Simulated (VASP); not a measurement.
CaF2, 3 atoms in the cell. Symmetry: I4/mmm, No. 139, tetragonal system. The conventional cell has a = 4.459 Å, b = 4.459 Å, c = 4.099 Å, α = 90.00°, β = 90.00°, γ = 90.00°. Within 3.2 Å of Ca (site symmetry 4/mmm) lie 8 F at 2.45 Å. F (site symmetry -4m2) has 2 F at 2.05 Å and 4 Ca at 2.45 Å within 2.7 Å.  This cell differs from its parent crystal: ratio of the length along z to the lengths across it x 0.65, volume and fractional coordinates fixed.

```yaml
Program: VASP 6.6.1
Task: single point
Functional: PBE
Potentials_or_basis: VASP PAW PBE potentials, release 64 (Ca_sv, F)
Cutoff: 600 eV
k_mesh: 10 × 10 × 10
Occupations: gaussian, width 0.05 eV
Spin: no spin polarisation
Dipole_correction: no
Further_INCAR_settings: ALGO = Normal; EDIFF = 1e-06; NBANDS = 19
```

Potentials or basis: VASP PAW PBE potentials, release 64 (Ca_sv, F).

The run is started by

```sh
$ cat potpaw_PBE.64/Ca_sv/POTCAR potpaw_PBE.64/F/POTCAR > POTCAR
$ mpirun -np 1 vasp_std > vasp.out
```

Hardware: 1 thread of Intel Xeon 8259CL, on a shared host.

Task: Estimate the wall time of this run.

Result: Wall time 2.7 min on 1 thread of Intel Xeon 8259CL, on a shared host, peak memory 0.24 GiB. Counts: scf iterations 14, k points 102.
